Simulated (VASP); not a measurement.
# Ge3P5 (P-62m) in VASP: single point with PBE

Aim: the single point of Ge3P5 with PBE.

Program: VASP 6.6.1. These are calculated values, not measurements. Logs are shortened: lines on timing, memory, paths and dates and some standing lists are left out, and cuts for length are marked.

**1. The cell of the first run**

It takes space group P-62m (No. 189, hexagonal). Conventional cell: a = 5.082 Å, b = 5.082 Å, c = 8.448 Å, α = 90.00°, β = 90.00°, γ = 120.00°. Within 3.4 Å of Ge (site symmetry m2m) lie 2 P at 2.59 Å and 6 Ge at 2.88 to 2.96 Å. P (site symmetry 3m) has 3 P at 2.56 Å and 3 Ge at 2.59 Å within 3.4 Å. P (site symmetry m2m) has 4 P at 2.16 to 2.56 Å within 2.9 Å.

The cell was generated, and may not be a known phase.

**2. Single point, PBE**

File INCAR:

```
ALGO = Normal
EDIFF = 1E-6
ENCUT = 500
GGA = PE
GGA_COMPAT = F
ISIF = 2
ISMEAR = 0
LASPH = T
LCHARG = F
LREAL = F
LWAVE = F
NBANDS = 44
NELM = 120
PREC = Accurate
SIGMA = 0.2
```

File KPOINTS:

```
k-points
0
Gamma
  4 4 2
```

File POSCAR:

```
Ge3P5
1.0
    5.0824970351     -0.0000000034      0.0000000000
   -2.5412485145      4.4015715487      0.0000000000
    0.0000000000      0.0000000000      8.4482939817
Ge P
3 5
Direct
    0.3270476551      0.0000000000      0.5000000000
    0.0000000000      0.3270476551      0.5000000000
    0.6729523449      0.6729523449      0.5000000000
    0.0000000000      0.0000000000      0.2648493965
    0.0000000000      0.0000000000      0.7351506035
    0.2453940062      0.0000000000      0.0000000000
    0.0000000000      0.2453940062      0.0000000000
    0.7546059938      0.7546059938      0.0000000000
```

Potentials or basis: VASP PAW PBE potentials, release 64 (Ge_d, P).

On the command line:

```console
$ cat potpaw_PBE.64/Ge_d/POTCAR potpaw_PBE.64/P/POTCAR > POTCAR
$ mpirun -np 1 vasp_std > vasp.out
```

OUTCAR:

```text
EDIFF = 1E-6
   ENCUT = 500
   GGA = PE
   ISIF = 2
   ISMEAR = 0
   LASPH = T
   LREAL = F
   NELM = 120
   PREC = Accurate

 ion  position               nearest neighbor table
   1  0.327  0.000  0.500-   4 2.59   5 2.59   2 2.88   3 2.88
   2  0.000  0.327  0.500-   4 2.59   5 2.59   1 2.88   3 2.88
   3  0.673  0.673  0.500-   4 2.59   5 2.59   2 2.88   1 2.88
   4  0.000  0.000  0.265-   7 2.56   6 2.56   8 2.56   2 2.59   1 2.59   3 2.59
   5  0.000  0.000  0.735-   7 2.56   6 2.56   8 2.56   2 2.59   1 2.59   3 2.59
   6  0.245  0.000  0.000-   7 2.16   8 2.16   4 2.56   5 2.56
   7  0.000  0.245  0.000-   6 2.16   8 2.16   4 2.56   5 2.56
   8  0.755  0.755  0.000-   7 2.16   6 2.16   4 2.56   5 2.56

  LATTYP: Found a hexagonal cell.
 ALAT       =     5.0824970351
 C/A-ratio  =     1.6622329385

  Lattice vectors:

 A1 = (   5.0824970351,  -0.0000000034,   0.0000000000)
 A2 = (  -2.5412485145,   4.4015715487,   0.0000000000)
 A3 = (   0.0000000000,   0.0000000000,   8.4482939817)

Analysis of symmetry for initial positions (statically):
=====================================================================
 Subroutine PRICEL returns:
 Original cell was already a primitive cell.

 Routine SETGRP: Setting up the symmetry group for a
 hexagonal supercell.

 Subroutine GETGRP returns: Found 12 space group operations
 (whereof 12 operations were pure point group operations)
 out of a pool of 24 trial point group operations.

The static configuration has the point symmetry D_3h.

Analysis of symmetry for dynamics (positions and initial velocities):
=====================================================================
 Subroutine PRICEL returns:
 Original cell was already a primitive cell.

 Routine SETGRP: Setting up the symmetry group for a
 hexagonal supercell.

 Subroutine GETGRP returns: Found 12 space group operations
 (whereof 12 operations were pure point group operations)
 out of a pool of 24 trial point group operations.

The dynamic configuration has the point symmetry D_3h.

 Subroutine INISYM returns: Found 12 space group operations
 (whereof 12 operations are pure point group operations),
 and found     1 'primitive' translations

----------------------------------------------------------------------------------------

                                     Primitive cell

  volume of cell :     188.9966

  direct lattice vectors                    reciprocal lattice vectors
     5.082497035 -0.000000003  0.000000000     0.196753681  0.113595791  0.000000000
    -2.541248514  4.401571549  0.000000000     0.000000000  0.227191581  0.000000000
     0.000000000  0.000000000  8.448293982     0.000000000  0.000000000  0.118367093

  length of vectors
     5.082497035  5.082497035  8.448293982     0.227191581  0.227191581  0.118367093

  position of ions in fractional coordinates (direct lattice)
     0.327047655  1.000000000  0.500000000
     1.000000000  0.327047655  0.500000000
     0.672952345  0.672952345  0.500000000
     0.000000000  0.000000000  0.264849396
     0.000000000  0.000000000  0.735150604
     0.245394006  1.000000000  0.000000000
     1.000000000  0.245394006  0.000000000
     0.754605994  0.754605994  0.000000000

  ion indices of the primitive-cell ions
   primitive index   ion index
                 1           1
                 2           2
                 3           3
                 4           4
                 5           5
                 6           6
                 7           7
                 8           8

----------------------------------------------------------------------------------------

 KPOINTS: k-points

Automatic generation of k-mesh.
 Grid dimensions read from file:
 generate k-points for:    4    4    2

 Generating k-lattice:

  Cartesian coordinates                     Fractional coordinates (reciprocal lattice)
     0.049188420  0.028398948  0.000000000     0.250000000 -0.000000000  0.000000000
     0.000000000  0.056797895  0.000000000    -0.000000000  0.250000000  0.000000000
     0.000000000  0.000000000  0.059183547     0.000000000  0.000000000  0.500000000

  Length of vectors
     0.056797895  0.056797895  0.059183547

  Shift w.r.t. Gamma in fractional coordinates (k-lattice)
     0.000000000  0.000000000  0.000000000

 Subroutine IBZKPT returns following result:
 ===========================================

 Found      8 irreducible k-points:

 Following reciprocal coordinates:
            Coordinates               Weight
  0.000000  0.000000  0.000000      1.000000
  0.250000 -0.000000  0.000000      6.000000
  0.500000 -0.000000  0.000000      3.000000
  0.250000  0.250000  0.000000      6.000000
  0.000000  0.000000  0.500000      1.000000
  0.250000 -0.000000  0.500000      6.000000
  0.500000 -0.000000  0.500000      3.000000
  0.250000  0.250000  0.500000      6.000000
   k-points           NKPTS =      8   k-points in BZ     NKDIM =      8   number of bands    NBANDS=     44
   number of dos      NEDOS =    301   number of ions     NIONS =      8
   total plane-waves  NPLWV = 102400
   dimension x,y,z NGX =    40 NGY =   40 NGZ =   64
   dimension x,y,z NGXF=    80 NGYF=   80 NGZF=  128
   ions per type =               3   5
   NGX,Y,Z   is equivalent  to a cutoff of  13.08, 13.08, 12.59 a.u.
   NGXF,Y,Z  is equivalent  to a cutoff of  26.17, 26.17, 25.19 a.u.
 SYSTEM =  unknown system
   PREC   = accura    normal or accurate (medium, high low for compatibility)
   ISTART =      0    job   : 0-new  1-cont  2-samecut
   ICHARG =      2    charge: 1-file 2-atom 10-const
   ISPIN  =      1    spin polarized calculation?
   LNONCOLLINEAR =      F non collinear calculations
   LSORBIT =      F    spin-orbit coupling
   LASPH  =      T    aspherical Exc in radial PAW
   ENCUT  =  500.0 eV  36.75 Ry    6.06 a.u.   9.27  9.27 15.40*2*pi/ulx,y,z
   NELM   =    120;   NELMIN=  2; NELMDL= -5     # of ELM steps
   EDIFF  = 0.1E-05   stopping-criterion for ELM
   LREAL  =      F    real-space projection
[... 7 lines left out ...]
   TEBEG  =    0.0;   TEEND  =   0.0 temperature during run
   PSTRESS=    0.0 pullay stress
   NELECT =      67.0000    total number of electrons
   NUPDOWN=      -1.0000    fix difference up-down
   EMIN   =  10.00;   EMAX   =-10.00  energy-range for DOS
   EFERMI =   0.00;   METHOD = LEGACY
   ISMEAR =     0;   SIGMA  =   0.20  broadening in eV -4-tet -1-fermi 0-gaus
   EFERMI_NEDOS =   21; number of points for ismear=-14 and -15
   IALGO  =     38    algorithm
   IMIX   =      4    mixing-type and parameters
     AMIX     =   0.40;   BMIX     =  1.00
     AMIX_MAG =   1.60;   BMIX_MAG =  1.00
  volume/ion in A,a.u.               =      23.62       159.43
  Fermi-wavevector in a.u.,A,eV,Ry     =   1.158640  2.189512 18.265091  1.342446
  Thomas-Fermi vector in A             =   2.295240
   LORBIT       =      0    0 simple, 1 ext, 2 COOP (PROOUT), +10 PAW based schemes
   GGA     = PE    functional components
   LHFCALC =     F    Hartree Fock is set to
   AEXX    =    0.0000 exact exchange contribution
   IVDW    =     0    specifies the selected vdW correction
   LEPSILON=     F    determine dielectric tensor
   LRPA    =     F    only Hartree local field effects (RPA)
 non-spin polarized calculation
 Gauss-broadening in eV      SIGMA  =   0.20
  energy-cutoff  :      500.00
  volume of cell :      189.00
 maximum number of plane-waves:      4866
 NGX is ok and might be reduce to    40

 number of electron      67.0000010 magnetization

 Free energy of the ion-electron system (eV)
  ---------------------------------------------------
  ext. energy  EPLUGINS =         0.00000000
  ---------------------------------------------------
  free energy    TOTEN  =       -37.31195280 eV

  energy without entropy =      -37.25486429  energy(sigma->0) =      -37.28340855

 E-fermi :   4.3434     XC(G=0):  -9.0896

 val. band max:        4.3428484344   @ k =   0.2500  -0.0000   0.0000
 cond. band min:       4.3542187667   @ k =   0.2500  -0.0000   0.5000
 fundamental gap:      0.0113703323
 Fermi energy:         4.3434361793

 k-point     1 :       0.0000    0.0000    0.0000
  band No.  band energies     occupation
      1     -20.5789      2.00000
      2     -20.5718      2.00000
      3     -20.5718      2.00000
      4     -20.5463      2.00000
      5     -20.5457      2.00000
      6     -20.5457      2.00000
[... 36 lines left out ...]
     43       7.9382      0.00000
     44       8.9616      0.00000

 k-point     2 :       0.2500   -0.0000    0.0000
  band No.  band energies     occupation
      1     -20.5850      2.00000
      2     -20.5755      2.00000
      3     -20.5696      2.00000
      4     -20.5617      2.00000
      5     -20.5580      2.00000
      6     -20.5524      2.00000
[... 36 lines left out ...]
     43       8.5868      0.00000
     44       8.6442      0.00000

 k-point     3 :       0.5000   -0.0000    0.0000
  band No.  band energies     occupation
      1     -20.6119      2.00000
      2     -20.5801      2.00000
      3     -20.5740      2.00000
      4     -20.5628      2.00000
      5     -20.5563      2.00000
      6     -20.5468      2.00000
[... 36 lines left out ...]
     43       8.3432      0.00000
     44       8.5134      0.00000

 k-point     4 :       0.2500    0.2500    0.0000
  band No.  band energies     occupation
      1     -20.5999      2.00000
      2     -20.5984      2.00000
      3     -20.5920      2.00000
      4     -20.5547      2.00000
      5     -20.5543      2.00000
      6     -20.5378      2.00000
[... 36 lines left out ...]
     43       8.3698      0.00000
     44       8.3815      0.00000

 k-point     5 :       0.0000    0.0000    0.5000
  band No.  band energies     occupation
      1     -20.5789      2.00000
      2     -20.5717      2.00000
      3     -20.5717      2.00000
      4     -20.5464      2.00000
      5     -20.5458      2.00000
      6     -20.5458      2.00000
[... 36 lines left out ...]
     43       7.7418      0.00000
     44      10.4548      0.00000

 k-point     6 :       0.2500   -0.0000    0.5000
  band No.  band energies     occupation
      1     -20.5850      2.00000
      2     -20.5755      2.00000
      3     -20.5696      2.00000
      4     -20.5617      2.00000
      5     -20.5580      2.00000
      6     -20.5524      2.00000
[... 36 lines left out ...]
     43       8.1174      0.00000
     44       8.7307      0.00000

 k-point     7 :       0.5000   -0.0000    0.5000
  band No.  band energies     occupation
      1     -20.6119      2.00000
      2     -20.5801      2.00000
      3     -20.5740      2.00000
      4     -20.5628      2.00000
      5     -20.5563      2.00000
      6     -20.5468      2.00000
[... 36 lines left out ...]
     43       8.4975      0.00000
     44       8.5587      0.00000

 k-point     8 :       0.2500    0.2500    0.5000
  band No.  band energies     occupation
      1     -20.5999      2.00000
      2     -20.5984      2.00000
      3     -20.5920      2.00000
      4     -20.5547      2.00000
      5     -20.5543      2.00000
      6     -20.5378      2.00000
[... 36 lines left out ...]
     43       8.4909      0.00000
     44       8.8194      0.00000

------------------------ aborting loop because EDIFF is reached ----------------------------------------

  FORCE on cell =-STRESS in cart. coord.  units (eV):
  Direction    XX          YY          ZZ          XY          YZ          ZX
  --------------------------------------------------------------------------------------
  -------------------------------------------------------------------------------------
  Total        0.5188927      0.5188927      0.1156927      0.0000000      0.0000000      0.0000000
  in kB        4.3988002      4.3988002      0.9807600      0.0000000      0.0000000      0.0000000
  external PRESSURE =       3.2594535 kB  Pullay stress =       0.0000000 kB

 VOLUME and BASIS-vectors are now :
 -----------------------------------------------------------------------------
  energy-cutoff  :      500.00
  volume of cell :      189.00
      direct lattice vectors                 reciprocal lattice vectors
     5.082497035 -0.000000003  0.000000000     0.196753681  0.113595791  0.000000000
    -2.541248514  4.401571549  0.000000000     0.000000000  0.227191581  0.000000000
     0.000000000  0.000000000  8.448293982     0.000000000  0.000000000  0.118367093

 POSITION                                       TOTAL-FORCE (eV/Angst)
 -----------------------------------------------------------------------------------
      1.66222     -0.00000      4.22415        -0.004743      0.000000      0.000000
     -0.83111      1.43952      4.22415         0.002371     -0.004107      0.000000
      1.71014      2.96205      4.22415         0.002371      0.004107      0.000000
      0.00000      0.00000      2.23753         0.000000      0.000000     -0.028740
      0.00000      0.00000      6.21077         0.000000      0.000000      0.028740
      1.24721     -0.00000      0.00000        -0.052097      0.000000      0.000000
     -0.62361      1.08012      0.00000         0.026049     -0.045118      0.000000
      1.91764      3.32145      0.00000         0.026049      0.045118      0.000000
 -----------------------------------------------------------------------------------
    total drift:                                0.000000      0.000000      0.000000

  FREE ENERGIE OF THE ION-ELECTRON SYSTEM (eV)
  ---------------------------------------------------
  free  energy   TOTEN  =       -37.3119527987 eV

  energy  without entropy=      -37.2548642920  energy(sigma->0) =      -37.28340855
```

Run time: 68 s. Hardware: 1 thread of Intel Xeon 8481C, shared host; peak memory 0.31 GiB.

What came out:

```
Free energy            : -37.3120 eV
Pressure               : 0.3 GPa
Largest force          : 0.052 eV/Å
Band gap on the k mesh : zero (an odd number of electrons rules out a gap without spin polarisation)
```

Forces on the atoms (eV/Å):
```
Ge  -0.005  0.000  0.000
Ge   0.002 -0.004  0.000
Ge   0.002  0.004  0.000
P    0.000  0.000 -0.029
P    0.000  0.000  0.029
P   -0.052  0.000  0.000
P    0.026 -0.045  0.000
P    0.026  0.045  0.000
```

Stress tensor (GPa, compression positive):
```
0.44 0.00 0.00
0.00 0.44 0.00
0.00 0.00 0.10
```

Levels at points of the mesh, in eV from the Fermi level:
| k point | band 31 | band 32 | band 33 | band 34 | band 35 | band 36 |
| --- | --- | --- | --- | --- | --- | --- |
| (0.00, 0.00, 0.00) | -2.71 | -2.71 | -1.76 | -0.13 | 0.58 | 0.94 |
| (0.50, 0.00, 0.00) | -0.87 | -0.49 | -0.29 | 0.53 | 1.16 | 1.19 |
| (0.00, 0.00, 0.50) | -1.84 | -1.84 | -1.76 | -1.44 | -1.44 | -0.62 |
| (0.50, 0.00, 0.50) | -1.60 | -1.55 | -1.47 | 0.86 | 0.87 | 1.61 |

Caveat: the k points lie up to 0.37 Å⁻¹ apart, too coarse for converged energies and pressures of a metal; an odd number of electrons without spin polarisation forces a metal; a magnetic or distorted state may lie lower.
